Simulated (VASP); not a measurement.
Input of a VASP 6.6.1 run:

Contents of INCAR:

```
PREC     = Accurate       # precision mode
ENCUT    = 520            # plane-wave cutoff, eV
EDIFF    = 1E-6           # SCF threshold, eV
ISMEAR   = 1              # smearing method
SIGMA    = 0.1            # smearing width, eV
LREAL    = Auto         
LASPH    = T              # aspherical terms in the spheres
NELM     = 120            # most SCF steps
ALGO     = Normal         # electronic algorithm
ISIF     = 2              # what is computed and relaxed
LWAVE    = F              # write WAVECAR
LCHARG   = F              # write CHGCAR
GGA      = PE             # functional
NBANDS   = 134            # bands
GGA_COMPAT= F
```

The input KPOINTS:

```
Automatic mesh
0
Gamma
  3 2 3
```

Contents of POSCAR:

```
TaSi14Ni16
1.0
   -5.1384092200      3.3970616600      5.5985036000
    5.1384092200     -3.3970616600      5.5985036000
    5.1384092200      3.3970616600     -5.5985036000
Si Ta Ni
14 1 16
Direct
    0.1699431448      0.1973503486      0.7866698425
    0.1658443899      0.6984714324      0.3086278702
    0.6675970298      0.2025737206      0.2839157018
    0.3282739939      0.2991337833      0.2129766782
    0.8353254002      0.2978392752      0.7194716306
    0.8382253737      0.7868202125      0.2360294213
    0.3371951987      0.1368744323      0.5458629223
    0.3298112834      0.6192020166      0.0374909782
    0.8315754530      0.1182018788      0.0349134028
    0.8291204332      0.6172059030      0.5473716583
    0.1741744132      0.3879947543      0.4754861832
    0.1739177078      0.8809776494      0.9683095417
    0.6695726229      0.3856995491      0.9743392955
    0.6666334268      0.8842468402      0.4596090208
    0.6480284276      0.7533420326      0.8097859518
    0.4752030103      0.0946394298      0.8797924061
    0.4631124836      0.6006886603      0.3801007708
    0.9663814711      0.0947911069      0.3751285429
    0.9716916573      0.6030429589      0.8956174321
    0.0279130524      0.3991824808      0.1233054276
    0.0263467633      0.8975007904      0.6234758615
    0.5383711669      0.4148590731      0.6303255625
    0.5324016231      0.8978962797      0.1163110724
    0.0316515126      0.4079275447      0.6361285424
    0.0616638164      0.9114825367      0.1617770436
    0.5258280431      0.4072008459      0.1331824801
    0.4993230898      0.9276410138      0.5856503640
    0.4722014117      0.1017472507      0.3685712825
    0.4673633034      0.5781087170      0.8790546942
    0.9653152538      0.0828250596      0.8713920123
    0.9703994033      0.5801236842      0.3838424051
```

Potentials or basis: VASP PAW PBE potentials, release 64 (Si, Ta_pv, Ni).

Command:

```bash
$ cat potpaw_PBE.64/Si/POTCAR potpaw_PBE.64/Ta_pv/POTCAR potpaw_PBE.64/Ni/POTCAR > POTCAR
$ mpirun -np 1 vasp_std > vasp.out
```

Problem. Estimate the pressure.

Solution. -0.3 GPa.

Problem. What does it give for the band gap on the k mesh?

Solution. Zero (an odd number of electrons rules out a gap without spin polarisation).

Problem. Predict the largest force.

Solution. 0.030 eV/Å.

Forces on the atoms (eV/Å):
```
Si  -0.001 -0.006  0.003
Si   0.003 -0.009  0.011
Si   0.003  0.003  0.006
Si   0.004 -0.001 -0.002
Si  -0.001  0.006 -0.010
Si  -0.020 -0.017  0.005
Si   0.013 -0.010  0.003
Si   0.005 -0.003 -0.013
Si  -0.016  0.006 -0.001
Si   0.010 -0.007 -0.020
Si  -0.008  0.003 -0.004
Si   0.012  0.001 -0.004
Si  -0.007  0.005  0.014
Si  -0.004  0.003  0.004
Ta  -0.002  0.025  0.011
Ni  -0.001 -0.003 -0.024
Ni   0.009  0.003  0.002
Ni   0.010  0.006 -0.006
Ni   0.017  0.000 -0.003
Ni  -0.006  0.004  0.004
Ni  -0.013  0.003  0.004
Ni   0.000  0.004  0.009
Ni  -0.024 -0.011  0.013
Ni   0.012  0.000  0.004
Ni   0.014 -0.002  0.010
Ni   0.012  0.002  0.009
Ni   0.018 -0.017  0.017
Ni  -0.011  0.005 -0.023
Ni  -0.008 -0.006 -0.014
Ni  -0.018  0.006  0.009
Ni  -0.003  0.010 -0.016
```

Caveat: the k points lie up to 0.41 Å⁻¹ apart, too coarse for converged energies and pressures of a metal; spin-orbit coupling is left out, which moves the levels of the heavy elements. Spin polarisation is off, so any magnetic state and its effect on volume and gap are missing.

Timing: the PBE single point behind this (31 atoms in its input) took 65 min (wall time) on one MPI rank of Intel Xeon 8259CL. The host was shared with other jobs.
